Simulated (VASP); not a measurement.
**GaAs: single point with PBE**

System: GaAs, a slab with vacuum.

```
Ga As
1.0
     3.92200    0.00000    0.00000
    -1.96100    3.39655    0.00000
     0.00000    0.00000   28.00000
Ga As
1 1
Direct
  0.33333 0.66667 0.51275
  0.66667 0.33333 0.48725
```

- Program: VASP 6.6.1
- Task: single point
- Functional: PBE
- Potentials or basis: VASP PAW PBE potentials, release 64 (Ga_d, As)
- Cutoff: 400 eV
- k mesh: 9 × 9 × 1
- Occupations: gaussian, width 0.02 eV
- Spin: no spin polarisation

The largest force is 0.193 eV/Å and the band gap on the k mesh is 1.38 eV (least direct gap 1.63 eV).

Forces in eV/Å, atoms in the order of the input:
```
Ga   0.000  0.000 -0.193
As   0.000  0.000  0.193
```

Levels at points of the mesh, in eV from the valence-band top:
```
           k point  band 6  band 7  band 8  band 9  band 10  band 11  band 12  band 13
(0.00, 0.00, 0.00)  -11.50   -3.07    0.00    0.00     1.63     2.86     4.38     4.74
```

It took 99 s on 1 thread of Intel Xeon 8481C, with other jobs on the host, peak memory 0.39 GiB.
